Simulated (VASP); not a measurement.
# Sr2VWO6 (Fm-3m) in VASP: single point with PBEsol

Aim: the single point of Sr2VWO6 with PBEsol.

All numbers are computed with VASP 6.6.1; they aren't measurements. Logs are shortened: lines on timing, memory, paths and dates and some standing lists are left out, and cuts for length are marked.

### Step 1. The cell of the first run

Symmetry: Fm-3m, No. 225, cubic system. Conventional cell: a = 7.868 Å, b = 7.868 Å, c = 7.868 Å, α = 90.00°, β = 90.00°, γ = 90.00°. V (site symmetry m-3m) has 6 O at 1.96 Å within 2.6 Å. W (site symmetry m-3m) has 6 O at 1.97 Å within 2.6 Å. O (site symmetry 4mm) has 1 V at 1.96 Å and 1 W at 1.97 Å within 2.6 Å. Sr (site symmetry -43m) has 12 O at 2.78 Å and 4 V at 3.41 Å and 4 W at 3.41 Å within 3.7 Å.

### Step 2. Single point, PBEsol

File INCAR:

```
  PREC = Accurate
  ENCUT = 520
  EDIFF = 1E-7
  ISMEAR = -1
  SIGMA = 0.1
  LREAL = F
  LASPH = T
  NELM = 60
  ALGO = Normal
  ISIF = 2
  LWAVE = F
  LCHARG = F
  GGA = PS
  NBANDS = 52
```

File KPOINTS:

```
Automatic mesh
0
Gamma
  8 8 8
```

File POSCAR:

```
Sr2VWO6
1.0
    0.0000000000      3.9341917700      3.9341917700
    3.9341917700      0.0000000000      3.9341917700
    3.9341917700      3.9341917700      0.0000000000
V W O Sr
1 1 6 2
Direct
    0.5000000000      0.5000000000      0.5000000000
    0.0000000000      0.0000000000      0.0000000000
    0.7495125914      0.2504874086      0.2504874086
    0.2504874086      0.7495125914      0.2504874086
    0.2504874086      0.7495125914      0.7495125914
    0.7495125914      0.2504874086      0.7495125914
    0.2504874086      0.2504874086      0.7495125914
    0.7495125914      0.7495125914      0.2504874086
    0.2500000000      0.2500000000      0.2500000000
    0.7500000000      0.7500000000      0.7500000000
```

Potentials or basis: VASP PAW PBE potentials, release 64 (V_sv, W_sv, O, Sr_sv).

Run with:

```bash
$ cat potpaw_PBE.64/V_sv/POTCAR potpaw_PBE.64/W_sv/POTCAR potpaw_PBE.64/O/POTCAR potpaw_PBE.64/Sr_sv/POTCAR > POTCAR
$ mpirun -np 1 vasp_std > vasp.out
```

OUTCAR:

```text
PREC = Accurate
   ENCUT = 520
   EDIFF = 1E-7
   ISMEAR = -1
   LREAL = F
   LASPH = T
   NELM = 60
   ISIF = 2
   GGA = PS

 ion  position               nearest neighbor table
   1  0.500  0.500  0.500-   3 1.96   4 1.96   5 1.96   6 1.96   7 1.96   8 1.96   9 3.41   9 3.41
                             9 3.41   9 3.41  10 3.41  10 3.41  10 3.41  10 3.41
   2  0.000  0.000  0.000-   3 1.97   4 1.97   5 1.97   6 1.97   7 1.97   8 1.97  10 3.41  10 3.41
                            10 3.41   9 3.41  10 3.41   9 3.41   9 3.41   9 3.41
   3  0.750  0.250  0.250-   1 1.96   2 1.97   9 2.78   9 2.78  10 2.78  10 2.78
   4  0.250  0.750  0.250-   1 1.96   2 1.97   9 2.78   9 2.78  10 2.78  10 2.78
   5  0.250  0.750  0.750-   1 1.96   2 1.97   9 2.78   9 2.78  10 2.78  10 2.78
   6  0.750  0.250  0.750-   1 1.96   2 1.97   9 2.78   9 2.78  10 2.78  10 2.78
   7  0.250  0.250  0.750-   1 1.96   2 1.97   9 2.78   9 2.78  10 2.78  10 2.78
   8  0.750  0.750  0.250-   1 1.96   2 1.97   9 2.78   9 2.78  10 2.78  10 2.78
   9  0.250  0.250  0.250-   7 2.78   7 2.78   8 2.78   8 2.78   6 2.78   4 2.78   4 2.78   5 2.78
                             3 2.78   3 2.78   6 2.78   5 2.78   1 3.41   2 3.41   2 3.41   1 3.41
  10  0.750  0.750  0.750-   7 2.78   7 2.78   8 2.78   8 2.78   6 2.78   5 2.78   3 2.78   4 2.78
                             4 2.78   5 2.78   6 2.78   3 2.78   1 3.41   2 3.41   1 3.41   1 3.41

  LATTYP: Found a face centered cubic cell.
 ALAT       =     7.8683835400

  Lattice vectors:

 A1 = (   0.0000000000,   3.9341917700,   3.9341917700)
 A2 = (   3.9341917700,   0.0000000000,   3.9341917700)
 A3 = (   3.9341917700,   3.9341917700,   0.0000000000)

Analysis of symmetry for initial positions (statically):
=====================================================================
 Subroutine PRICEL returns:
 Original cell was already a primitive cell.

 Routine SETGRP: Setting up the symmetry group for a
 face centered cubic supercell.

 Subroutine GETGRP returns: Found 48 space group operations
 (whereof 48 operations were pure point group operations)
 out of a pool of 48 trial point group operations.

The static configuration has the point symmetry O_h .

Analysis of symmetry for dynamics (positions and initial velocities):
=====================================================================
 Subroutine PRICEL returns:
 Original cell was already a primitive cell.

 Routine SETGRP: Setting up the symmetry group for a
 face centered cubic supercell.

 Subroutine GETGRP returns: Found 48 space group operations
 (whereof 48 operations were pure point group operations)
 out of a pool of 48 trial point group operations.

The dynamic configuration has the point symmetry O_h .

 Subroutine INISYM returns: Found 48 space group operations
 (whereof 48 operations are pure point group operations),
 and found     1 'primitive' translations

----------------------------------------------------------------------------------------

                                     Primitive cell

  volume of cell :     121.7858

  direct lattice vectors                    reciprocal lattice vectors
     0.000000000  3.934191770  3.934191770    -0.127090907  0.127090907  0.127090907
     3.934191770  0.000000000  3.934191770     0.127090907 -0.127090907  0.127090907
     3.934191770  3.934191770  0.000000000     0.127090907  0.127090907 -0.127090907

  length of vectors
     5.563787358  5.563787358  5.563787358     0.220127908  0.220127908  0.220127908

  position of ions in fractional coordinates (direct lattice)
     0.500000000  0.500000000  0.500000000
     0.000000000  0.000000000  0.000000000
     0.749512591  0.250487409  0.250487409
     0.250487409  0.749512591  0.250487409
     0.250487409  0.749512591  0.749512591
     0.749512591  0.250487409  0.749512591
     0.250487409  0.250487409  0.749512591
     0.749512591  0.749512591  0.250487409
     0.250000000  0.250000000  0.250000000
     0.750000000  0.750000000  0.750000000

  ion indices of the primitive-cell ions
   primitive index   ion index
                 1           1
                 2           2
                 3           3
                 4           4
                 5           5
                 6           6
                 7           7
                 8           8
                 9           9
                10          10

----------------------------------------------------------------------------------------

 KPOINTS: Automatic mesh

Automatic generation of k-mesh.
 Grid dimensions read from file:
 generate k-points for:    8    8    8

 Generating k-lattice:

  Cartesian coordinates                     Fractional coordinates (reciprocal lattice)
    -0.015886363  0.015886363  0.015886363     0.125000000  0.000000000  0.000000000
     0.015886363 -0.015886363  0.015886363     0.000000000  0.125000000  0.000000000
     0.015886363  0.015886363 -0.015886363     0.000000000  0.000000000  0.125000000

  Length of vectors
     0.027515988  0.027515988  0.027515988

  Shift w.r.t. Gamma in fractional coordinates (k-lattice)
     0.000000000  0.000000000  0.000000000

 Subroutine IBZKPT returns following result:
 ===========================================

 Found     29 irreducible k-points:

 Following reciprocal coordinates:
            Coordinates               Weight
  0.000000  0.000000  0.000000      1.000000
  0.125000  0.000000  0.000000      8.000000
  0.250000  0.000000  0.000000      8.000000
  0.375000  0.000000  0.000000      8.000000
  0.500000  0.000000  0.000000      4.000000
  0.125000  0.125000  0.000000      6.000000
[... 16 lines left out ...]
  0.500000  0.250000  0.125000     48.000000
 -0.375000  0.250000  0.125000     24.000000
 [... further k-points ...]
   k-points           NKPTS =     29   k-points in BZ     NKDIM =     29   number of bands    NBANDS=     52
   number of dos      NEDOS =    301   number of ions     NIONS =     10
   total plane-waves  NPLWV =  74088
   dimension x,y,z NGX =    42 NGY =   42 NGZ =   42
   dimension x,y,z NGXF=    84 NGYF=   84 NGZF=   84
   ions per type =               1   1   6   2
   NGX,Y,Z   is equivalent  to a cutoff of  12.55, 12.55, 12.55 a.u.
   NGXF,Y,Z  is equivalent  to a cutoff of  25.10, 25.10, 25.10 a.u.
 SYSTEM =  unknown system
   PREC   = accura    normal or accurate (medium, high low for compatibility)
   ISTART =      0    job   : 0-new  1-cont  2-samecut
   ICHARG =      2    charge: 1-file 2-atom 10-const
   ISPIN  =      1    spin polarized calculation?
   LNONCOLLINEAR =      F non collinear calculations
   LSORBIT =      F    spin-orbit coupling
   LASPH  =      T    aspherical Exc in radial PAW
   ENCUT  =  520.0 eV  38.22 Ry    6.18 a.u.  10.34 10.34 10.34*2*pi/ulx,y,z
   NELM   =     60;   NELMIN=  2; NELMDL= -5     # of ELM steps
   EDIFF  = 0.1E-06   stopping-criterion for ELM
   LREAL  =      F    real-space projection
   EDIFFG = 0.1E-05   stopping-criterion for IOM
   NSW    =      0    number of steps for IOM
   IBRION =     -1    ionic relax: 0-MD 1-quasi-New 2-CG
   NFREE  =      0    steps in history (QN), initial steepest desc. (CG)
   ISIF   =      2    stress and relaxation
   ISYM   =      2    0-nonsym 1-usesym 2-fastsym
   POTIM  = 0.5000    time-step for ionic-motion
   TEBEG  =    0.0;   TEEND  =   0.0 temperature during run
   PSTRESS=    0.0 pullay stress
   NELECT =      83.0000    total number of electrons
   NUPDOWN=      -1.0000    fix difference up-down
   EMIN   =  10.00;   EMAX   =-10.00  energy-range for DOS
   EFERMI =   0.00;   METHOD = LEGACY
   ISMEAR =    -1;   SIGMA  =   0.10  broadening in eV -4-tet -1-fermi 0-gaus
   EFERMI_NEDOS =   21; number of points for ismear=-14 and -15
   IALGO  =     38    algorithm
   IMIX   =      4    mixing-type and parameters
     AMIX     =   0.40;   BMIX     =  1.00
     AMIX_MAG =   1.60;   BMIX_MAG =  1.00
  volume/ion in A,a.u.               =      12.18        82.19
  Fermi-wavevector in a.u.,A,eV,Ry     =   1.440684  2.722498 28.239841  2.075570
  Thomas-Fermi vector in A             =   2.559400
   LORBIT       =      0    0 simple, 1 ext, 2 COOP (PROOUT), +10 PAW based schemes
   GGA     = PS    functional components
   LHFCALC =     F    Hartree Fock is set to
   AEXX    =    0.0000 exact exchange contribution
   IVDW    =     0    specifies the selected vdW correction
   LEPSILON=     F    determine dielectric tensor
   LRPA    =     F    only Hartree local field effects (RPA)
 non-spin polarized calculation
  energy-cutoff  :      520.00
  volume of cell :      121.79
 maximum number of plane-waves:      3306
 NGX is ok and might be reduce to    42
   NGX = 21   NGY = 21   NGZ = 21

 number of electron      83.0000030 magnetization

 Free energy of the ion-electron system (eV)
  ---------------------------------------------------
  ext. energy  EPLUGINS =         0.00000000
  ---------------------------------------------------
  free energy    TOTEN  =       -85.32877905 eV

  energy without entropy =      -85.20137065  energy(sigma->0) =      -85.26507485

 E-fermi :   6.9586     XC(G=0): -11.6469

 val. band max:        6.9230759865   @ k =  -0.3750   0.2500   0.0000
 cond. band min:       7.0027110651   @ k =  -0.3750   0.2500   0.1250
 fundamental gap:      0.0796350786
 Fermi energy:         6.9586469176

 k-point     1 :       0.0000    0.0000    0.0000
  band No.  band energies     occupation
      1     -69.2496      2.00000
      2     -58.3790      2.00000
      3     -33.5519      2.00000
      4     -33.5519      2.00000
      5     -33.5519      2.00000
      6     -32.3745      2.00000
[... 44 lines left out ...]
     51       9.6035      0.00000
     52      10.6360      0.00000

 k-point     2 :       0.1250    0.0000    0.0000
  band No.  band energies     occupation
      1     -69.2497      2.00000
      2     -58.3790      2.00000
      3     -33.5520      2.00000
      4     -33.5519      2.00000
      5     -33.5519      2.00000
      6     -32.3747      2.00000
[... 44 lines left out ...]
     51       9.8724      0.00000
     52      10.8257      0.00000

 k-point     3 :       0.2500    0.0000    0.0000
  band No.  band energies     occupation
      1     -69.2497      2.00000
      2     -58.3790      2.00000
      3     -33.5523      2.00000
      4     -33.5518      2.00000
      5     -33.5518      2.00000
      6     -32.3750      2.00000
[... 44 lines left out ...]
     51      10.4875      0.00000
     52      11.2700      0.00000
[... 1046 lines left out ...]
 k-point    23 :       0.5000    0.2500    0.1250
  band No.  band energies     occupation
      1     -69.2496      2.00000
      2     -58.3790      2.00000
      3     -33.5526      2.00000
      4     -33.5522      2.00000
      5     -33.5518      2.00000
      6     -32.3753      2.00000
[... 44 lines left out ...]
     51      11.6122      0.00000
     52      11.6557      0.00000

 k-point    24 :      -0.3750    0.2500    0.1250
  band No.  band energies     occupation
      1     -69.2496      2.00000
      2     -58.3790      2.00000
      3     -33.5527      2.00000
      4     -33.5522      2.00000
      5     -33.5518      2.00000
      6     -32.3753      2.00000
[... 44 lines left out ...]
     51      11.6431      0.00000
     52      11.6640      0.00000

 [... further k-points ...]

------------------------ aborting loop because EDIFF is reached ----------------------------------------

  FORCE on cell =-STRESS in cart. coord.  units (eV):
  Direction    XX          YY          ZZ          XY          YZ          ZX
  --------------------------------------------------------------------------------------
  -------------------------------------------------------------------------------------
  Total       -3.6594366     -3.6594366     -3.6594366     -0.0000000      0.0000000     -0.0000000
  in kB      -48.1424549    -48.1424549    -48.1424549     -0.0000000      0.0000000     -0.0000000
  external PRESSURE =     -48.1424549 kB  Pullay stress =       0.0000000 kB

 VOLUME and BASIS-vectors are now :
 -----------------------------------------------------------------------------
  energy-cutoff  :      520.00
  volume of cell :      121.79
      direct lattice vectors                 reciprocal lattice vectors
     0.000000000  3.934191770  3.934191770    -0.127090907  0.127090907  0.127090907
     3.934191770  0.000000000  3.934191770     0.127090907 -0.127090907  0.127090907
     3.934191770  3.934191770  0.000000000     0.127090907  0.127090907 -0.127090907

 POSITION                                       TOTAL-FORCE (eV/Angst)
 -----------------------------------------------------------------------------------
      3.93419      3.93419      3.93419         0.000000     -0.000000     -0.000000
      0.00000      0.00000      0.00000         0.000000     -0.000000     -0.000000
      1.97093      3.93419      3.93419         0.111209     -0.000000     -0.000000
      3.93419      1.97093      3.93419         0.000000      0.111209     -0.000000
      5.89745      3.93419      3.93419        -0.111209     -0.000000     -0.000000
      3.93419      5.89745      3.93419         0.000000     -0.111209     -0.000000
      3.93419      3.93419      1.97093         0.000000     -0.000000      0.111209
      3.93419      3.93419      5.89745         0.000000     -0.000000     -0.111209
      1.96710      1.96710      1.96710        -0.000000     -0.000000     -0.000000
      5.90129      5.90129      5.90129        -0.000000      0.000000     -0.000000
 -----------------------------------------------------------------------------------
    total drift:                               -0.000000      0.000000      0.000000

  FREE ENERGIE OF THE ION-ELECTRON SYSTEM (eV)
  ---------------------------------------------------
  free  energy   TOTEN  =       -85.3287790457 eV

  energy  without entropy=      -85.2013706493  energy(sigma->0) =      -85.26507485
```

It took 3.2 min on 1 thread of AMD EPYC 7R13 (Zen 3), shared host; peak memory 0.34 GiB.

What came out:

```
Free energy            : -85.3288 eV
Pressure               : -4.8 GPa
Largest force          : 0.111 eV/Å
Band gap on the k mesh : zero (an odd number of electrons rules out a gap without spin polarisation)
```

Forces in eV/Å, atoms in the order of the input:
```
V    0.000  0.000  0.000
W    0.000  0.000  0.000
O    0.111  0.000  0.000
O    0.000  0.111  0.000
O   -0.111  0.000  0.000
O    0.000 -0.111  0.000
O    0.000  0.000  0.111
O    0.000  0.000 -0.111
Sr   0.000  0.000  0.000
Sr   0.000  0.000  0.000
```

Levels at points of the mesh, in eV from the Fermi level:
| k point | band 37 | band 38 | band 39 | band 40 | band 41 | band 42 | band 43 | band 44 | band 45 | band 46 |
| --- | --- | --- | --- | --- | --- | --- | --- | --- | --- | --- |
| (0.00, 0.00, 0.00) | -3.66 | -3.18 | -3.18 | -3.18 | -1.41 | -1.41 | -1.41 | 1.57 | 1.57 | 1.77 |
| (0.50, 0.00, 0.00) | -4.09 | -4.09 | -3.84 | -3.76 | 0.23 | 0.29 | 0.29 | 0.54 | 0.61 | 0.61 |
| (0.50, 0.50, 0.00) | -4.76 | -4.01 | -4.01 | -3.27 | -1.22 | 0.64 | 0.64 | 1.25 | 1.25 | 1.53 |

Caveat: the cell stands under tension; the PAW data sets were made with another functional, which shifts forces and pressure a little; spin-orbit coupling is left out, which moves the levels of the heavy elements; an odd number of electrons without spin polarisation forces a metal; a magnetic or distorted state may lie lower; the run has no spin polarisation; semilocal functionals often make such compounds metallic where correlation or magnetic order opens a gap, which also shifts bond lengths. With open d or f shells a metallic result of PBEsol can be an artefact of self-interaction; +U or a hybrid may open a gap.

The gap in the log of VASP goes by the Fermi energy; the results here count the filled bands.